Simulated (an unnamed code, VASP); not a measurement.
**One calculation of Be6N, two programs**

```
CELL_PARAMETERS angstrom
3.89950 0.00000 0.00000
-1.94975 3.37707 0.00000
0.00000 0.00000 3.30427
ATOMIC_POSITIONS crystal
Be 0.00000 0.33361 0.50000
Be 0.66639 0.66639 0.50000
Be 0.33361 0.00000 0.50000
Be 0.00000 0.66639 0.50000
Be 0.33361 0.33361 0.50000
Be 0.66639 0.00000 0.50000
N 0.00000 0.00000 0.00000
```

Change from the starting cell: species swapped into the LiC6 type (P6/mmm, No. 191).

Alike in both runs: task relaxation of cell and atoms; functional PBE; k mesh 6 × 6 × 6; occupations gaussian, width 0.1 eV; no spin polarisation.

|  | VASP | unnamed code |
| --- | --- | --- |
| version | VASP 6.6.1 | unnamed code |
| potentials or method | VASP PAW PBE potentials, release 64 (Be, N), cutoff 600 eV | scalar-relativistic, plane waves, PAW |
| valence electrons in the cell | 17 | 17 |

The unnamed code gave:

```
gap on the k mesh at the Fermi level, each at its own relaxed structure (eV) : none
relaxed volume (Å³/atom)                                                     : 10.23
relaxed cell length with the largest relative difference (Å)                 : 6.441
```

Q: What did VASP give for the same quantities?

A: gap on the k mesh at the Fermi level, each at its own relaxed structure (eV): none; relaxed volume (Å³/atom): 9.51; relaxed cell length with the largest relative difference (Å): 6.236.

A gap of «none» marks a metal or a gap that the smearing closes. One of these differences is far larger than is usual between the two programs; its cause wasn't traced.

Noted on VASP's run: the volume moved by over 15 %; too few bands were computed for a metal, which touches its energy and stress.

Cost of the runs:

- unnamed code: 47 s of wall time on 1 thread of an Intel Xeon Platinum 8259CL (Skylake/Cascade Lake), started by `dft run input.yaml --threads 1 --pin off --max-ram 2048MiB --backend cpu --events-out ev --progress --plain --runs-dir out`.

Each time is that of a single run on a shared host, so it is rough. The unnamed code's time covers its whole relaxation, of 24 steps. The unnamed code was a development build. These times show the scale of the cost.
